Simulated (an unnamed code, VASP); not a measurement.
# Two plane-wave programs on SbAu

File INCAR:

```
SYSTEM = SbAu
PREC = Accurate
ENCUT = 500
EDIFF = 1E-7
ISMEAR = -1
SIGMA = 0.1
LREAL = .FALSE.
LASPH = .TRUE.
NELM = 120
ALGO = Normal
ISIF = 3
LWAVE = .FALSE.
LCHARG = .FALSE.
GGA = PE
IBRION = 2
NSW = 60
EDIFFG = -0.01
GGA_COMPAT = .FALSE.
NELMIN = 4
```

The input KPOINTS:

```
Automatic mesh
0
G
  5 5 5
  0 0 0
```

POSCAR

```
SbAu
1.0
    3.5722810000      0.0000000000      0.0000000000
    0.0000000000      3.5722810000      0.0000000000
    0.0000000000      0.0000000000      3.5722810000
Sb Au
1 1
Direct
    0.5000000000      0.5000000000      0.5000000000
    0.0000000000      0.0000000000      0.0000000000
```

Input for the unnamed code:

```yaml
crystal:
  lattice:
    - [3.572281, 0.0, 0.0]
    - [0.0, 3.572281, 0.0]
    - [0.0, 0.0, 3.572281]
  atoms:
    - { symbol: Sb, position: [0.5, 0.5, 0.5] }
    - { symbol: Au, position: [0.0, 0.0, 0.0] }
  symmetry: { tolerance: 0.0003 }
kpoints:
  mp_grid: { grid: [5, 5, 5], shift: [0, 0, 0] }
magnetization:
  spin_polarized: false
scf:
  occupations: { method: fermi_dirac }
  eigensolver: { kind: davidson }
  algorithm: direct_min
hamiltonian:
  pseudopotentials: { kind: paw }
  xc: pbe
basis:
  ecutwfc: 500
  precision: f64
output:
  forces: true
  stress: true
  eigenvalues: true
relax:
  max_steps: 40
  cell: {}
```

Alike in both runs: task relaxation of cell and atoms; functional PBE; k mesh 5 × 5 × 5; no spin polarisation.

|  | VASP | unnamed code |
| --- | --- | --- |
| version | VASP 6.6.1 | unnamed code |
| potentials or method | VASP PAW PBE potentials, release 64 (Sb, Au), cutoff 500 eV | PAW plane waves |
| occupations | fermi-dirac, width 0.1 eV | fermi-dirac |
| valence electrons in the cell | 16 | 34 |

VASP gave:

| Item | Value |
| --- | --- |
| gap on the k mesh at the Fermi level, each at its own relaxed structure (eV) | none |
| relaxed volume (Å³/atom) | 22.64 |
| relaxed cell length with the largest relative difference (Å) | 3.564 |

Estimate the unnamed code's values.

gap on the k mesh at the Fermi level, each at its own relaxed structure (eV): none; relaxed volume (Å³/atom): 22.71; relaxed cell length with the largest relative difference (Å): 3.568.

A gap of «none» marks a metal or a gap that the smearing closes. VASP's potentials hold 16 valence electrons a cell and the unnamed code's 34, so a difference there can come from the potentials and not from the codes.

Spin-orbit coupling is off throughout.
